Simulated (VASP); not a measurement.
# CaSi2B2 (I4/mmm) in VASP: single point with PBE

Aim: the single point of CaSi2B2 with PBE.

Everything below comes from runs of VASP 6.6.1. Logs are shortened: lines on timing, memory, paths and dates and some standing lists are left out, and cuts for length are marked.

## (1) The cell of the first run

It takes space group I4/mmm (No. 139, tetragonal). The conventional cell has a = 3.905 Å, b = 3.905 Å, c = 9.056 Å, α = 90.00°, β = 90.00°, γ = 90.00°. Ca (site symmetry 4/mmm) has 8 B at 2.99 Å and 10 Si at 3.03 to 3.28 Å and 4 Ca at 3.90 Å within 4.0 Å. B (site symmetry -4m2) has 4 Si at 2.20 Å and 4 B at 2.76 Å and 4 Ca at 2.99 Å within 3.0 Å. Si (site symmetry 4mm) has 4 B at 2.20 Å and 1 Si at 2.50 Å within 2.9 Å.

## (2) Single point, PBE

POSCAR

```
CaSi2B2
1.0
    0.0000000000      3.9045560000      0.0000000000
    3.9045560000      0.0000000000      0.0000000000
    1.9522780000      1.9522780000     -4.5282000000
Ca B Si
1 2 2
Direct
    0.0000000000      0.0000000000      0.0000000000
    0.7500000000      0.2500000000      0.5000000000
    0.2500000000      0.7500000000      0.5000000000
    0.3620000000      0.3620000000      0.2760000000
    0.6380000000      0.6380000000      0.7240000000
```

INCAR.step1

```
SYSTEM = CaSi2B2
PREC = Accurate ; ENCUT = 420
EDIFF = 1E-6 ; ISMEAR = -1
SIGMA = 0.1 ; LREAL = .FALSE.
LASPH = .TRUE. ; NELM = 120
ALGO = Normal ; ISIF = 2
LWAVE = .FALSE. ; LCHARG = .TRUE.
GGA = PE ; NBANDS = 20
GGA_COMPAT = .FALSE. ; NEDOS = 2001
LORBIT = 11
```

KPOINTS.step1

```
Automatic mesh
0
G
  9 9 9
  0 0 0
```

INCAR.step2

```
SYSTEM = CaSi2B2
PREC = Accurate ; ENCUT = 420
EDIFF = 1E-6 ; ISMEAR = -5
SIGMA = 0.1 ; LREAL = .FALSE.
LASPH = .TRUE. ; NELM = 120
ALGO = Normal ; ISIF = 2
LWAVE = .FALSE. ; LCHARG = .FALSE.
GGA = PE ; LORBIT = 11
NBANDS = 20 ; NEDOS = 2001
ICHARG = 11 ; GGA_COMPAT = .FALSE.
```

KPOINTS.step2

```
Automatic mesh
0
G
  14 14 14
  0 0 0
```

Potentials or basis: VASP PAW PBE potentials, release 64 (Ca_sv, B, Si).

Launch:

```sh
$ cat potpaw_PBE.64/Ca_sv/POTCAR potpaw_PBE.64/B/POTCAR potpaw_PBE.64/Si/POTCAR > POTCAR
$ cp INCAR.step1 INCAR
$ cp KPOINTS.step1 KPOINTS
$ mpirun -np 1 vasp_std > vasp.out
$ cp INCAR.step2 INCAR
$ cp KPOINTS.step2 KPOINTS
$ mpirun -np 1 vasp_std > vasp.out
```

OUTCAR:

```text
SYSTEM = CaSi2B2
   PREC = Accurate
   ENCUT = 420
   EDIFF = 1E-6
   ISMEAR = -5
   LREAL = .FALSE.
   LASPH = .TRUE.
   NELM = 120
   ISIF = 2
   GGA = PE
   LORBIT = 11
   ICHARG = 11

 ion  position               nearest neighbor table
   1  0.000  0.000  0.000-   5 3.03   4 3.03   5 3.03   4 3.03   4 3.03   5 3.03   5 3.03   4 3.03

   2  0.750  0.250  0.500-   4 2.20   5 2.20   4 2.20   5 2.20
   3  0.250  0.750  0.500-   4 2.20   5 2.20   4 2.20   5 2.20
   4  0.362  0.362  0.276-   2 2.20   3 2.20   3 2.20   2 2.20   5 2.50   1 3.03   1 3.03   1 3.03
                             1 3.03
   5  0.638  0.638  0.724-   2 2.20   3 2.20   3 2.20   2 2.20   4 2.50   1 3.03   1 3.03   1 3.03
                             1 3.03

  LATTYP: Found a body centered tetragonal cell.
 ALAT       =     3.9045560000
 C/A-ratio  =     2.3194442595

  Lattice vectors:

 A1 = (  -1.9522780000,   1.9522780000,   4.5282000000)
 A2 = (   1.9522780000,  -1.9522780000,   4.5282000000)
 A3 = (   1.9522780000,   1.9522780000,  -4.5282000000)

Analysis of symmetry for initial positions (statically):
=====================================================================
 Subroutine PRICEL returns:
 Original cell was already a primitive cell.

 Routine SETGRP: Setting up the symmetry group for a
 body centered tetragonal supercell.

 Subroutine GETGRP returns: Found 16 space group operations
 (whereof 16 operations were pure point group operations)
 out of a pool of 16 trial point group operations.

The static configuration has the point symmetry D_4h.

Analysis of symmetry for dynamics (positions and initial velocities):
=====================================================================
 Subroutine PRICEL returns:
 Original cell was already a primitive cell.

 Routine SETGRP: Setting up the symmetry group for a
 body centered tetragonal supercell.

 Subroutine GETGRP returns: Found 16 space group operations
 (whereof 16 operations were pure point group operations)
 out of a pool of 16 trial point group operations.

The dynamic configuration has the point symmetry D_4h.

 Subroutine INISYM returns: Found 16 space group operations
 (whereof 16 operations are pure point group operations),
 and found     1 'primitive' translations

----------------------------------------------------------------------------------------

                                     Primitive cell

  volume of cell :      69.0349

  direct lattice vectors                    reciprocal lattice vectors
     0.000000000  3.904556000  0.000000000     0.000000000  0.256111066  0.110419151
     3.904556000  0.000000000  0.000000000     0.256111066  0.000000000  0.110419151
     1.952278000  1.952278000 -4.528200000     0.000000000  0.000000000 -0.220838302

  length of vectors
     3.904556000  3.904556000  5.303524679     0.278900102  0.278900102  0.220838302

  position of ions in fractional coordinates (direct lattice)
     0.000000000  0.000000000  0.000000000
     0.750000000  0.250000000  0.500000000
     0.250000000  0.750000000  0.500000000
     0.362000000  0.362000000  0.276000000
     0.638000000  0.638000000  0.724000000

  ion indices of the primitive-cell ions
   primitive index   ion index
                 1           1
                 2           2
                 3           3
                 4           4
                 5           5

----------------------------------------------------------------------------------------

 KPOINTS: Automatic mesh

Automatic generation of k-mesh.
 Grid dimensions read from file:
 generate k-points for:   14   14   14

 Generating k-lattice:

  Cartesian coordinates                     Fractional coordinates (reciprocal lattice)
     0.000000000  0.018293648  0.007887082     0.071428571  0.000000000 -0.000000000
     0.018293648  0.000000000  0.007887082     0.000000000  0.071428571 -0.000000000
     0.000000000  0.000000000 -0.015774164     0.000000000  0.000000000  0.071428571

  Length of vectors
     0.019921436  0.019921436  0.015774164

  Shift w.r.t. Gamma in fractional coordinates (k-lattice)
     0.000000000  0.000000000  0.000000000

 TETIRR: Found   7833 inequivalent tetrahedra from    16464

 Subroutine IBZKPT returns following result:
 ===========================================

 Found    244 irreducible k-points:

 Following reciprocal coordinates:
            Coordinates               Weight
  0.000000  0.000000  0.000000      1.000000
  0.071429  0.000000  0.000000      8.000000
  0.142857  0.000000  0.000000      8.000000
  0.214286  0.000000  0.000000      8.000000
  0.285714  0.000000  0.000000      8.000000
  0.357143  0.000000  0.000000      8.000000
[... 16 lines left out ...]
  0.214286  0.142857  0.000000     16.000000
  0.285714  0.142857  0.000000     16.000000
 [... further k-points ...]
   k-points           NKPTS =    244   k-points in BZ     NKDIM =    244   number of bands    NBANDS=     20
   number of dos      NEDOS =   2001   number of ions     NIONS =      5
   total plane-waves  NPLWV =  28224
   dimension x,y,z NGX =    28 NGY =   28 NGZ =   36
   dimension x,y,z NGXF=    56 NGYF=   56 NGZF=   72
   ions per type =               1   2   2
   NGX,Y,Z   is equivalent  to a cutoff of  11.92, 11.92, 11.28 a.u.
   NGXF,Y,Z  is equivalent  to a cutoff of  23.84, 23.84, 22.57 a.u.
 SYSTEM =  CaSi2B2
   PREC   = accura    normal or accurate (medium, high low for compatibility)
   ISTART =      0    job   : 0-new  1-cont  2-samecut
   ICHARG =     11    charge: 1-file 2-atom 10-const
   ISPIN  =      1    spin polarized calculation?
   LNONCOLLINEAR =      F non collinear calculations
   LSORBIT =      F    spin-orbit coupling
   LASPH  =      T    aspherical Exc in radial PAW
   ENCUT  =  420.0 eV  30.87 Ry    5.56 a.u.   6.52  6.52  8.86*2*pi/ulx,y,z
   NELM   =    120;   NELMIN=  2; NELMDL=  0     # of ELM steps
   EDIFF  = 0.1E-05   stopping-criterion for ELM
   LREAL  =      F    real-space projection
   EDIFFG = 0.1E-04   stopping-criterion for IOM
   NSW    =      0    number of steps for IOM
   IBRION =     -1    ionic relax: 0-MD 1-quasi-New 2-CG
   NFREE  =      0    steps in history (QN), initial steepest desc. (CG)
   ISIF   =      2    stress and relaxation
   ISYM   =      2    0-nonsym 1-usesym 2-fastsym
   POTIM  = 0.5000    time-step for ionic-motion
   TEBEG  =    0.0;   TEEND  =   0.0 temperature during run
   PSTRESS=    0.0 pullay stress
   NELECT =      24.0000    total number of electrons
   NUPDOWN=      -1.0000    fix difference up-down
   EMIN   =  10.00;   EMAX   =-10.00  energy-range for DOS
   EFERMI =   0.00;   METHOD = LEGACY
   ISMEAR =    -5;   SIGMA  =   0.10  broadening in eV -4-tet -1-fermi 0-gaus
   EFERMI_NEDOS =   21; number of points for ismear=-14 and -15
   IALGO  =     38    algorithm
   IMIX   =      4    mixing-type and parameters
     AMIX     =   0.40;   BMIX     =  1.00
     AMIX_MAG =   1.60;   BMIX_MAG =  1.00
  volume/ion in A,a.u.               =      13.81        93.17
  Fermi-wavevector in a.u.,A,eV,Ry     =   1.151124  2.175310 18.028910  1.325087
  Thomas-Fermi vector in A             =   2.287784
   LORBIT       =     11    0 simple, 1 ext, 2 COOP (PROOUT), +10 PAW based schemes
   GGA     = PE    functional components
   LHFCALC =     F    Hartree Fock is set to
   AEXX    =    0.0000 exact exchange contribution
   IVDW    =     0    specifies the selected vdW correction
   LEPSILON=     F    determine dielectric tensor
   LRPA    =     F    only Hartree local field effects (RPA)
 non-spin polarized calculation
 Fermi weights with tetrahedron method with Bloechl corrections
  energy-cutoff  :      420.00
  volume of cell :       69.03
 maximum number of plane-waves:      1379
 NGX is ok and might be reduce to    28

 number of electron      24.0000002 magnetization

 Free energy of the ion-electron system (eV)
  ---------------------------------------------------
  ext. energy  EPLUGINS =         0.00000000
  ---------------------------------------------------
  free energy    TOTEN  =       -25.11968731 eV

  energy without entropy =      -25.11968731  energy(sigma->0) =      -25.11968731

 E-fermi :   7.5430     XC(G=0): -10.7264

 val. band max:        7.7934213199   @ k =   0.0000   0.0000   0.5000
 cond. band min:       7.4553361957   @ k =   0.5000   0.1429   0.0000
 fundamental gap:     -0.3380851242
 Fermi energy:         7.5430203309

 k-point     1 :       0.0000    0.0000    0.0000
  band No.  band energies     occupation
      1     -33.7481      2.00000
      2     -14.8151      2.00000
      3     -14.8081      2.00000
      4     -14.8081      2.00000
      5      -5.7714      2.00000
      6       0.6052      2.00000
[... 12 lines left out ...]
     19      12.0065      0.00000
     20      12.0068      0.00000

 k-point     2 :       0.0714    0.0000    0.0000
  band No.  band energies     occupation
      1     -33.7478      2.00000
      2     -14.8151      2.00000
      3     -14.8141      2.00000
      4     -14.8075      2.00000
      5      -5.7173      2.00000
      6       0.3503      2.00000
[... 12 lines left out ...]
     19      12.0085      0.00000
     20      12.0564      0.00000

 k-point     3 :       0.1429    0.0000    0.0000
  band No.  band energies     occupation
      1     -33.7469      2.00000
      2     -14.8321      2.00000
      3     -14.8141      2.00000
      4     -14.8059      2.00000
      5      -5.5567      2.00000
      6      -0.1146      2.00000
[... 12 lines left out ...]
     19      12.0121      0.00000
     20      12.0925      0.00000

 k-point     4 :       0.2143    0.0000    0.0000
  band No.  band energies     occupation
      1     -33.7456      2.00000
      2     -14.8574      2.00000
      3     -14.8131      2.00000
      4     -14.8036      2.00000
      5      -5.2948      2.00000
      6      -0.7014      2.00000
[... 12 lines left out ...]
     19      12.0798      0.00000
     20      12.1436      0.00000

 k-point     5 :       0.2857    0.0000    0.0000
  band No.  band energies     occupation
      1     -33.7442      2.00000
      2     -14.8852      2.00000
      3     -14.8119      2.00000
      4     -14.8010      2.00000
      5      -4.9396      2.00000
      6      -1.3695      2.00000
[... 12 lines left out ...]
     19      12.1496      0.00000
     20      12.3343      0.00000
[... 353 lines left out ...]
      6       0.4733      2.00000
[... 12 lines left out ...]
     19      11.9838      0.00000
     20      12.0587      0.00000

 k-point    22 :       0.1429    0.1429    0.0000
  band No.  band energies     occupation
      1     -33.7457      2.00000
      2     -14.8331      2.00000
      3     -14.8264      2.00000
      4     -14.8146      2.00000
      5      -5.2900      2.00000
      6      -0.6618      2.00000
[... 12 lines left out ...]
     19      11.6558      0.00000
     20      12.1338      0.00000

 k-point    23 :       0.2143    0.1429    0.0000
  band No.  band energies     occupation
      1     -33.7444      2.00000
      2     -14.8549      2.00000
      3     -14.8263      2.00000
      4     -14.8138      2.00000
      5      -5.0105      2.00000
      6      -1.0256      2.00000
[... 12 lines left out ...]
     19      11.7316      0.00000
     20      12.0311      0.00000

 k-point    24 :       0.2857    0.1429    0.0000
  band No.  band energies     occupation
      1     -33.7430      2.00000
      2     -14.8816      2.00000
      3     -14.8233      2.00000
      4     -14.8122      2.00000
      5      -4.6443      2.00000
      6      -1.5206      2.00000
[... 12 lines left out ...]
     19      11.8826      0.00000
     20      12.3472      0.00000

 [... further k-points ...]

------------------------ aborting loop because EDIFF is reached ----------------------------------------

  FORCE on cell =-STRESS in cart. coord.  units (eV):
  Direction    XX          YY          ZZ          XY          YZ          ZX
  --------------------------------------------------------------------------------------
  -------------------------------------------------------------------------------------
  Total        1.0848906      1.0848906     -6.3284573      0.0000000      0.0000000      0.0000000
  in kB       25.1783707     25.1783707   -146.8721749      0.0000000      0.0000000      0.0000000
  external PRESSURE =     -32.1718111 kB  Pullay stress =       0.0000000 kB

 VOLUME and BASIS-vectors are now :
 -----------------------------------------------------------------------------
  energy-cutoff  :      420.00
  volume of cell :       69.03
      direct lattice vectors                 reciprocal lattice vectors
     0.000000000  3.904556000  0.000000000     0.000000000  0.256111066  0.110419151
     3.904556000  0.000000000  0.000000000     0.256111066  0.000000000  0.110419151
     1.952278000  1.952278000 -4.528200000     0.000000000  0.000000000 -0.220838302

 POSITION                                       TOTAL-FORCE (eV/Angst)
 -----------------------------------------------------------------------------------
      0.00000      0.00000      0.00000         0.000000      0.000000     -0.000000
      1.95228      3.90456     -2.26410        -0.000000     -0.000000     -0.000000
      3.90456      1.95228     -2.26410        -0.000000     -0.000000     -0.000000
      1.95228      1.95228     -1.24978         0.000000      0.000000     -1.497363
      3.90456      3.90456     -3.27842         0.000000      0.000000      1.497363
 -----------------------------------------------------------------------------------
    total drift:                               -0.000000     -0.000000      0.000000

  FREE ENERGIE OF THE ION-ELECTRON SYSTEM (eV)
  ---------------------------------------------------
  free  energy   TOTEN  =       -25.1196873113 eV

  energy  without entropy=      -25.1196873113  energy(sigma->0) =      -25.11968731

 total charge

# of ion       s       p       d       tot
------------------------------------------
    1        2.031   5.847   0.332   8.211
    2        0.724   0.973   0.000   1.697
    3        0.724   0.973   0.000   1.697
    4        0.730   0.905   0.000   1.635
    5        0.730   0.905   0.000   1.635
--------------------------------------------------
tot          4.939   9.603   0.332  14.874
```

It used 250 s of CPU time on 1 thread of Intel Xeon 8481C, on a shared host.

Results:

* Valence electrons inside the program's atomic spheres: Ca 8.21; B 1.70; Si 1.64
